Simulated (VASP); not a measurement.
# Mn (Fm-3m) in VASP: notebook

The runs below take Mn through single point, with revPBE.

Everything below comes from runs of VASP 6.6.1. Logs are shortened: lines on timing, memory, paths and dates and some standing lists are left out, and cuts for length are marked.

### Step 1. The cell of the first run

It takes space group Fm-3m (No. 225, cubic). Conventional cell: a = 3.521 Å, b = 3.521 Å, c = 3.521 Å, α = 90.00°, β = 90.00°, γ = 90.00°. Mn (site symmetry m-3m) has 12 Mn at 2.49 Å within 3.3 Å.

### Step 2. Single point, revPBE

INCAR reads:

```
SYSTEM = Mn
ALGO = Normal
EDIFF = 1E-7
ENCUT = 520
GGA = RE
ISIF = 2
ISMEAR = -1
LASPH = .TRUE.
LCHARG = .FALSE.
LREAL = .FALSE.
LWAVE = .FALSE.
NBANDS = 12
NELM = 100
PREC = Accurate
SIGMA = 0.1
```

KPOINTS reads:

```
k-points
0
G
  15 15 15
  0 0 0
```

POSCAR reads:

```
Mn
1.0
    0.0000000000      1.7604696462      1.7604696462
    1.7604696462      0.0000000000      1.7604696462
    1.7604696462      1.7604696462      0.0000000000
Mn
1
Direct
    0.0000000000      0.0000000000      0.0000000000
```

Potentials or basis: VASP PAW PBE potentials, release 64 (Mn_pv).

The run is started by

```sh
$ cat potpaw_PBE.64/Mn_pv/POTCAR > POTCAR
$ mpirun -np 1 vasp_std > vasp.out
```

OUTCAR:

```text
SYSTEM = Mn
   EDIFF = 1E-7
   ENCUT = 520
   GGA = RE
   ISIF = 2
   ISMEAR = -1
   LASPH = .TRUE.
   LREAL = .FALSE.
   NELM = 100
   PREC = Accurate

 ion  position               nearest neighbor table
   1  0.000  0.000  0.000-

  LATTYP: Found a face centered cubic cell.
 ALAT       =     3.5209392924

  Lattice vectors:

 A1 = (   0.0000000000,   1.7604696462,   1.7604696462)
 A2 = (   1.7604696462,   0.0000000000,   1.7604696462)
 A3 = (   1.7604696462,   1.7604696462,   0.0000000000)

Analysis of symmetry for initial positions (statically):
=====================================================================
 Subroutine PRICEL returns:
 Original cell was already a primitive cell.

 Routine SETGRP: Setting up the symmetry group for a
 face centered cubic supercell.

 Subroutine GETGRP returns: Found 48 space group operations
 (whereof 48 operations were pure point group operations)
 out of a pool of 48 trial point group operations.

The static configuration has the point symmetry O_h .

Analysis of symmetry for dynamics (positions and initial velocities):
=====================================================================
 Subroutine PRICEL returns:
 Original cell was already a primitive cell.

 Routine SETGRP: Setting up the symmetry group for a
 face centered cubic supercell.

 Subroutine GETGRP returns: Found 48 space group operations
 (whereof 48 operations were pure point group operations)
 out of a pool of 48 trial point group operations.

The dynamic configuration has the point symmetry O_h .

 Subroutine INISYM returns: Found 48 space group operations
 (whereof 48 operations are pure point group operations),
 and found     1 'primitive' translations

----------------------------------------------------------------------------------------

                                     Primitive cell

  volume of cell :      10.9123

  direct lattice vectors                    reciprocal lattice vectors
     0.000000000  1.760469646  1.760469646    -0.284015121  0.284015121  0.284015121
     1.760469646  0.000000000  1.760469646     0.284015121 -0.284015121  0.284015121
     1.760469646  1.760469646  0.000000000     0.284015121  0.284015121 -0.284015121

  length of vectors
     2.489680050  2.489680050  2.489680050     0.491928620  0.491928620  0.491928620

  position of ions in fractional coordinates (direct lattice)
     0.000000000  0.000000000  0.000000000

  ion indices of the primitive-cell ions
   primitive index   ion index
                 1           1

----------------------------------------------------------------------------------------

 KPOINTS: k-points

Automatic generation of k-mesh.
 Grid dimensions read from file:
 generate k-points for:   15   15   15

 Generating k-lattice:

  Cartesian coordinates                     Fractional coordinates (reciprocal lattice)
    -0.018934341  0.018934341  0.018934341     0.066666667  0.000000000  0.000000000
     0.018934341 -0.018934341  0.018934341     0.000000000  0.066666667  0.000000000
     0.018934341  0.018934341 -0.018934341     0.000000000  0.000000000  0.066666667

  Length of vectors
     0.032795241  0.032795241  0.032795241

  Shift w.r.t. Gamma in fractional coordinates (k-lattice)
     0.000000000  0.000000000  0.000000000

 Subroutine IBZKPT returns following result:
 ===========================================

 Found    120 irreducible k-points:

 Following reciprocal coordinates:
            Coordinates               Weight
  0.000000  0.000000  0.000000      1.000000
  0.066667  0.000000  0.000000      8.000000
  0.133333  0.000000  0.000000      8.000000
  0.200000  0.000000  0.000000      8.000000
  0.266667  0.000000  0.000000      8.000000
  0.333333  0.000000  0.000000      8.000000
[... 16 lines left out ...]
  0.133333  0.133333  0.000000      6.000000
  0.200000  0.133333  0.000000     24.000000
 [... further k-points ...]
   k-points           NKPTS =    120   k-points in BZ     NKDIM =    120   number of bands    NBANDS=     12
   number of dos      NEDOS =    301   number of ions     NIONS =      1
   total plane-waves  NPLWV =   8000
   dimension x,y,z NGX =    20 NGY =   20 NGZ =   20
   dimension x,y,z NGXF=    40 NGYF=   40 NGZF=   40
   ions per type =               1
   NGX,Y,Z   is equivalent  to a cutoff of  13.35, 13.35, 13.35 a.u.
   NGXF,Y,Z  is equivalent  to a cutoff of  26.71, 26.71, 26.71 a.u.
 SYSTEM =  Mn
   PREC   = accura    normal or accurate (medium, high low for compatibility)
   ISTART =      0    job   : 0-new  1-cont  2-samecut
   ICHARG =      2    charge: 1-file 2-atom 10-const
   ISPIN  =      1    spin polarized calculation?
   LNONCOLLINEAR =      F non collinear calculations
   LSORBIT =      F    spin-orbit coupling
   LASPH  =      T    aspherical Exc in radial PAW
   ENCUT  =  520.0 eV  38.22 Ry    6.18 a.u.   4.63  4.63  4.63*2*pi/ulx,y,z
   NELM   =    100;   NELMIN=  2; NELMDL= -5     # of ELM steps
   EDIFF  = 0.1E-06   stopping-criterion for ELM
   LREAL  =      F    real-space projection
   EDIFFG = 0.1E-05   stopping-criterion for IOM
   NSW    =      0    number of steps for IOM
   IBRION =     -1    ionic relax: 0-MD 1-quasi-New 2-CG
   NFREE  =      0    steps in history (QN), initial steepest desc. (CG)
   ISIF   =      2    stress and relaxation
   ISYM   =      2    0-nonsym 1-usesym 2-fastsym
   POTIM  = 0.5000    time-step for ionic-motion
   TEBEG  =    0.0;   TEEND  =   0.0 temperature during run
   PSTRESS=    0.0 pullay stress
   NELECT =      13.0000    total number of electrons
   NUPDOWN=      -1.0000    fix difference up-down
   EMIN   =  10.00;   EMAX   =-10.00  energy-range for DOS
   EFERMI =   0.00;   METHOD = LEGACY
   ISMEAR =    -1;   SIGMA  =   0.10  broadening in eV -4-tet -1-fermi 0-gaus
   EFERMI_NEDOS =   21; number of points for ismear=-14 and -15
   IALGO  =     38    algorithm
   IMIX   =      4    mixing-type and parameters
     AMIX     =   0.40;   BMIX     =  1.00
     AMIX_MAG =   1.60;   BMIX_MAG =  1.00
  volume/ion in A,a.u.               =      10.91        73.64
  Fermi-wavevector in a.u.,A,eV,Ry     =   1.735471  3.279565 40.978846  3.011860
  Thomas-Fermi vector in A             =   2.809070
   LORBIT       =      0    0 simple, 1 ext, 2 COOP (PROOUT), +10 PAW based schemes
   GGA     = RE    functional components
   LHFCALC =     F    Hartree Fock is set to
   AEXX    =    0.0000 exact exchange contribution
   IVDW    =     0    specifies the selected vdW correction
   LEPSILON=     F    determine dielectric tensor
   LRPA    =     F    only Hartree local field effects (RPA)
 non-spin polarized calculation
  energy-cutoff  :      520.00
  volume of cell :       10.91
 maximum number of plane-waves:       304
   NGX =  9   NGY =  9   NGZ =  9

 number of electron      12.9999988 magnetization

 Free energy of the ion-electron system (eV)
  ---------------------------------------------------
  ext. energy  EPLUGINS =         0.00000000
  ---------------------------------------------------
  free energy    TOTEN  =        -8.51058308 eV

  energy without entropy =       -8.46071864  energy(sigma->0) =       -8.48565086

 E-fermi :  10.3710     XC(G=0): -13.8394

 val. band max:       10.3680099458   @ k =  -0.2000   0.2000   0.0000
 cond. band min:      10.3802272239   @ k =  -0.4667   0.2667   0.0667
 fundamental gap:      0.0122172781
 Fermi energy:        10.3710330953

 k-point     1 :       0.0000    0.0000    0.0000
  band No.  band energies     occupation
      1     -37.3419      2.00000
      2     -37.3419      2.00000
      3     -37.3419      2.00000
      4       2.1243      2.00000
      5       9.2527      1.99997
      6       9.2527      1.99997
      7       9.2527      1.99997
      8      10.9079      0.00927
      9      10.9079      0.00927
     10      31.6373      0.00000
     11      37.3762      0.00000
     12      37.3762      0.00000

 k-point     2 :       0.0667    0.0000    0.0000
  band No.  band energies     occupation
      1     -37.3739      2.00000
      2     -37.3460      2.00000
      3     -37.3460      2.00000
      4       2.3100      2.00000
      5       9.1745      1.99999
      6       9.3101      1.99995
      7       9.3101      1.99995
      8      10.8782      0.01247
      9      10.8782      0.01247
     10      31.6198      0.00000
     11      35.6949      0.00000
     12      37.3802      0.00000

 k-point     3 :       0.1333    0.0000    0.0000
  band No.  band energies     occupation
      1     -37.4639      2.00000
      2     -37.3577      2.00000
      3     -37.3577      2.00000
      4       2.8476      2.00000
      5       8.9739      2.00000
      6       9.4470      1.99981
      7       9.4470      1.99981
      8      10.8264      0.02083
      9      10.8265      0.02083
     10      30.9774      0.00000
     11      33.5286      0.00000
     12      37.3822      0.00000

 k-point     4 :       0.2000    0.0000    0.0000
  band No.  band energies     occupation
      1     -37.5951      2.00000
      2     -37.3747      2.00000
      3     -37.3747      2.00000
      4       3.6696      2.00000
      5       8.7499      2.00000
      6       9.5510      1.99945
      7       9.5511      1.99945
      8      10.8689      0.01367
      9      10.8689      0.01367
     10      28.6870      0.00000
     11      32.7272      0.00000
     12      37.3538      0.00000

 k-point     5 :       0.2667    0.0000    0.0000
  band No.  band energies     occupation
      1     -37.7440      2.00000
      2     -37.3943      2.00000
      3     -37.3943      2.00000
      4       4.6214      2.00000
      5       8.6758      2.00000
      6       9.5118      1.99963
      7       9.5118      1.99963
      8      11.1087      0.00125
      9      11.1087      0.00125
     10      25.9096      0.00000
     11      32.1282      0.00000
     12      37.2486      0.00000

 k-point     6 :       0.3333    0.0000    0.0000
  band No.  band energies     occupation
      1     -37.8846      2.00000
      2     -37.4129      2.00000
      3     -37.4129      2.00000
      4       5.4093      2.00000
      5       9.0147      2.00000
      6       9.3744      1.99991
      7       9.3744      1.99991
      8      11.4728      0.00003
      9      11.4728      0.00003
     10      23.2382      0.00000
     11      31.4281      0.00000
     12      37.0083      0.00000

 k-point     7 :       0.4000    0.0000    0.0000
  band No.  band energies     occupation
      1     -37.9933      2.00000
      2     -37.4274      2.00000
      3     -37.4274      2.00000
      4       5.7942      2.00000
      5       9.2362      1.99998
      6       9.2362      1.99998
      7       9.8610      1.98789
      8      11.8144      0.00000
      9      11.8144      0.00000
     10      20.9380      0.00000
     11      30.8337      0.00000
     12      36.6470      0.00000

 k-point     8 :       0.4667    0.0000    0.0000
  band No.  band energies     occupation
      1     -38.0524      2.00000
      2     -37.4353      2.00000
      3     -37.4353      2.00000
      4       5.9002      2.00000
      5       9.1549      1.99999
      6       9.1549      1.99999
      7      10.6906      0.07865
      8      12.0177      0.00000
      9      12.0177      0.00000
     10      19.4576      0.00000
     11      30.5026      0.00000
     12      36.3626      0.00000
[... 166 lines left out ...]
 k-point    20 :      -0.2000    0.0667    0.0000
  band No.  band energies     occupation
      1     -37.6494      2.00000
      2     -37.4109      2.00000
      3     -37.3734      2.00000
      4       4.1287      2.00000
      5       8.6054      2.00000
      6       9.5412      1.99950
      7       9.6496      1.99853
      8      10.6481      0.11789
      9      11.2334      0.00036
     10      27.8737      0.00000
     11      31.8455      0.00000
     12      36.1522      0.00000

 k-point    21 :      -0.1333    0.0667    0.0000
  band No.  band energies     occupation
      1     -37.5163      2.00000
      2     -37.3874      2.00000
      3     -37.3572      2.00000
      4       3.2485      2.00000
      5       8.8097      2.00000
      6       9.5359      1.99953
      7       9.5580      1.99941
      8      10.6130      0.16343
      9      11.0122      0.00328
     10      30.4533      0.00000
     11      32.4715      0.00000
     12      36.3046      0.00000

 k-point    22 :      -0.0667    0.0667    0.0000
  band No.  band energies     occupation
      1     -37.4185      2.00000
      2     -37.3645      2.00000
      3     -37.3475      2.00000
      4       2.6131      2.00000
      5       9.0372      2.00000
      6       9.3935      1.99989
      7       9.4184      1.99985
      8      10.7449      0.04646
      9      10.9319      0.00731
     10      31.5118      0.00000
     11      34.2179      0.00000
     12      36.4693      0.00000

 k-point    23 :       0.1333    0.1333    0.0000
  band No.  band energies     occupation
      1     -37.4606      2.00000
      2     -37.3845      2.00000
      3     -37.3845      2.00000
      4       3.0812      2.00000
      5       8.7344      2.00000
      6       9.6344      1.99874
      7       9.6344      1.99874
      8      10.4313      0.70728
      9      11.0818      0.00164
     10      31.7186      0.00000
     11      34.0498      0.00000
     12      34.9788      0.00000

 k-point    24 :       0.2000    0.1333    0.0000
  band No.  band energies     occupation
      1     -37.5459      2.00000
      2     -37.4061      2.00000
      3     -37.4003      2.00000
      4       3.6851      2.00000
      5       8.4853      2.00000
      6       9.7523      1.99590
      7       9.8192      1.99200
      8      10.3393      1.15737
      9      11.1765      0.00064
     10      30.8420      0.00000
     11      32.4400      0.00000
     12      34.0700      0.00000

 [... further k-points ...]
[... 5 lines left out ...]
  --------------------------------------------------------------------------------------
  -------------------------------------------------------------------------------------
  Total        0.0006556      0.0006556      0.0006556      0.0000000      0.0000000      0.0000000
  in kB        0.0962521      0.0962521      0.0962521      0.0000000      0.0000000      0.0000000
  external PRESSURE =       0.0962521 kB  Pullay stress =       0.0000000 kB

 VOLUME and BASIS-vectors are now :
 -----------------------------------------------------------------------------
  energy-cutoff  :      520.00
  volume of cell :       10.91
      direct lattice vectors                 reciprocal lattice vectors
     0.000000000  1.760469646  1.760469646    -0.284015121  0.284015121  0.284015121
     1.760469646  0.000000000  1.760469646     0.284015121 -0.284015121  0.284015121
     1.760469646  1.760469646  0.000000000     0.284015121  0.284015121 -0.284015121

 POSITION                                       TOTAL-FORCE (eV/Angst)
 -----------------------------------------------------------------------------------
      0.00000      0.00000      0.00000         0.000000      0.000000      0.000000
 -----------------------------------------------------------------------------------
    total drift:                                0.000000      0.000000      0.000000

  FREE ENERGIE OF THE ION-ELECTRON SYSTEM (eV)
  ---------------------------------------------------
  free  energy   TOTEN  =        -8.5105830794 eV

  energy  without entropy=       -8.4607186364  energy(sigma->0) =       -8.48565086
```

It took 27 s on 1 thread of Intel Xeon Platinum 8175M at 2.50GHz (Skylake/Cascade Lake), shared host; peak memory 0.13 GiB.

What came out:

| Item | Value |
| --- | --- |
| Free energy | -8.5106 eV |
| Pressure | 0.0 GPa |

Caveat: the PAW data sets were made with another functional, which shifts forces and pressure a little; the run has no spin polarisation.

### Step 3. Single point, revPBE (volume scaled by 0.88)

INCAR reads:

```
SYSTEM = Mn
  PREC = Accurate
  ENCUT = 520
  EDIFF = 1E-7
  ISMEAR = -1
  SIGMA = 0.1
  LREAL = .FALSE.
  LASPH = .TRUE.
  NELM = 80
  ALGO = Normal
  ISIF = 2
  LWAVE = .FALSE.
  LCHARG = .FALSE.
  GGA = RE
  NBANDS = 12
```

KPOINTS reads:

```
Automatic mesh
0
G
  17 17 17
  0 0 0
```

POSCAR reads:

```
Mn
1.0
    0.0000000000      1.6870298441      1.6870298441
    1.6870298441      0.0000000000      1.6870298441
    1.6870298441      1.6870298441      0.0000000000
Mn
1
Direct
    0.0000000000      0.0000000000      0.0000000000
```

Potentials or basis: VASP PAW PBE potentials, release 64 (Mn_pv).

The run is started by

```sh
$ cat potpaw_PBE.64/Mn_pv/POTCAR > POTCAR
$ mpirun -np 1 vasp_std > vasp.out
```

Wall time 25 s (1 thread of Intel Xeon Platinum 8175M at 2.50GHz (Skylake/Cascade Lake), shared host); peak memory 0.13 GiB.

Results (log left out):

```yaml
Free_energy: -8.3433 eV
Pressure: 45.5 GPa
```

Levels at points of the mesh, in eV from the Fermi level:
```
           k point  band 3  band 4  band 5  band 6  band 7  band 8  band 9  band 10  band 11  band 12
(0.00, 0.00, 0.00)  -47.61   -8.80   -1.35   -1.35   -1.35    0.64    0.64    22.12    28.74    28.74
```

Caveat: the PAW data sets were made with another functional, which shifts forces and pressure a little; the run has no spin polarisation. Spin polarisation is off, so any magnetic state and its effect on volume and gap are missing.

### Step 4. Single point, revPBE (volume scaled by 0.92)

INCAR reads:

```
  PREC = Accurate
  ENCUT = 520
  EDIFF = 1E-6
  ISMEAR = -1
  SIGMA = 0.1
  LREAL = False
  LASPH = True
  NELM = 100
  ALGO = Normal
  ISIF = 2
  LWAVE = False
  LCHARG = False
  GGA = RE
  NBANDS = 12
```

KPOINTS reads:

```
Automatic mesh
0
Gamma
  17 17 17
```

POSCAR reads:

```
Mn
1.0
    0.0000000000      1.7122131068      1.7122131068
    1.7122131068      0.0000000000      1.7122131068
    1.7122131068      1.7122131068      0.0000000000
Mn
1
Direct
    0.0000000000      0.0000000000      0.0000000000
```

The run is started by

```sh
$ cat potpaw_PBE.64/Mn_pv/POTCAR > POTCAR
$ mpirun -np 1 vasp_std > vasp.out
```

Run time: 23 s. Hardware: 1 thread of Intel Xeon Platinum 8175M at 2.50GHz (Skylake/Cascade Lake), shared host; peak memory 0.13 GiB.

The run converged. Its results:

| Property | Result |
| --- | --- |
| Free energy | -8.4413 eV |
| Pressure | 26.9 GPa |

Levels at points of the mesh, in eV from the Fermi level:
| k point | band 4 | band 5 | band 6 | band 7 | band 8 | band 9 | band 10 | band 11 |
| --- | --- | --- | --- | --- | --- | --- | --- | --- |
| (0.00, 0.00, 0.00) | -8.61 | -1.26 | -1.26 | -1.26 | 0.61 | 0.61 | 21.83 | 28.14 |

Caveat: the PAW data sets were made with another functional, which shifts forces and pressure a little; the run has no spin polarisation.

### Step 5. Summary

```csv
cell,k mesh,gap on the mesh (eV),pressure (GPa)
"a = 2.490 Å, angles 60.0°, 1 atom",15 × 15 × 15,none,0.0
"a = 2.386 Å, angles 60.0°, 1 atom",17 × 17 × 17,none,45.5
"a = 2.421 Å, angles 60.0°, 1 atom",17 × 17 × 17,none,26.9
```

Alike in all rows: task single point; level revPBE; potentials or basis VASP PAW PBE potentials, release 64 (Mn_pv); no spin polarisation; cutoff (eV) 520; smearing fermi-dirac 0.1 eV.

Caveats: the PAW data sets were made with another functional, which shifts forces and pressure a little; the run has no spin polarisation.

Total energies depend on the potentials used, so only differences within one code and one set of settings carry meaning.
